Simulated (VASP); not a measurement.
Wanted: the native input for a VASP 6.6.1 run.

```yaml
Task: relaxation of shape and atoms at fixed volume
Functional: r2SCAN
Potentials_or_basis: VASP PAW PBE potentials, release 64 (Al, Cu)
Cutoff: 600 eV
k_mesh: 12 × 12 × 8
Occupations: gaussian, width 0.1 eV
Spin: no spin polarisation
Dipole_correction: no
Further_INCAR_settings: ALGO = Normal; EDIFF = 1e-06; IBRION = 2; EDIFFG = -0.01; NSW = 50; ISIF = 4
```

Crystal: Al3Cu2.

```
Al Cu
1.0
     4.23588    0.00000    0.00000
    -2.11794    3.66838    0.00000
     0.00000    0.00000    5.14691
Al Cu
3 2
Direct
  0.00000 0.00000 0.00000
  0.33333 0.66667 0.34911
  0.66667 0.33333 0.65089
  0.33333 0.66667 0.83915
  0.66667 0.33333 0.16085
```

These files were run (other wordings do the same):

POSCAR

```
Al3Cu2
1.0
    4.2358752718      0.0000000000      0.0000000000
   -2.1179376359      3.6683755926      0.0000000000
    0.0000000000      0.0000000000      5.1469067140
Al Cu
3 2
Direct
    0.0000000000      0.0000000000      0.0000000000
    0.3333333333      0.6666666667      0.3491107322
    0.6666666667      0.3333333333      0.6508892678
    0.3333333333      0.6666666667      0.8391492921
    0.6666666667      0.3333333333      0.1608507079
```

INCAR.step1

```
SYSTEM = Al3Cu2
PREC = Accurate
ENCUT = 600
ISMEAR = 0
SIGMA = 0.1
LREAL = .False.
LASPH = .True.
NELM = 100
GGA = PE
ALGO = Normal
EDIFF = 1E-4
LWAVE = .True.
LCHARG = .False.
KPAR = 4
```

INCAR.step2

```
SYSTEM = Al3Cu2
PREC = Accurate
ENCUT = 600
EDIFF = 1E-6
ISMEAR = 0
SIGMA = 0.1
LREAL = .False.
LASPH = .True.
NELM = 100
ALGO = Normal
ISIF = 4
LWAVE = .False.
LCHARG = .False.
METAGGA = R2SCAN
LMIXTAU = .True.
IBRION = 2
NSW = 50
EDIFFG = -0.01
ISTART = 1
KPAR = 4
```

KPOINTS

```
regular mesh
0
Gamma
  12 12 8
  0 0 0
```

Potentials or basis: VASP PAW PBE potentials, release 64 (Al, Cu).

The run is started by

```sh
$ cat potpaw_PBE.64/Al/POTCAR potpaw_PBE.64/Cu/POTCAR > POTCAR
$ cp INCAR.step1 INCAR
$ mpirun -np 4 vasp_std > vasp.out
$ cp INCAR.step2 INCAR
$ mpirun -np 4 vasp_std > vasp.out
```

Results of the run:

- Energy gained by relaxing: 0.0 meV/atom
- Ionic steps: 3
- Pressure after relaxing: -8.9 GPa
- Largest force after relaxing: 0.006 eV/Å
- Band gap on the k mesh: zero (an odd number of electrons rules out a gap without spin polarisation)

Caveat: the PAW data sets were made with another functional, which shifts forces and pressure a little.

It took 11 min on 4 MPI ranks on Oxide Virtual Turin-like Processor, with other jobs on the host, peak memory 0.38 GiB a rank.
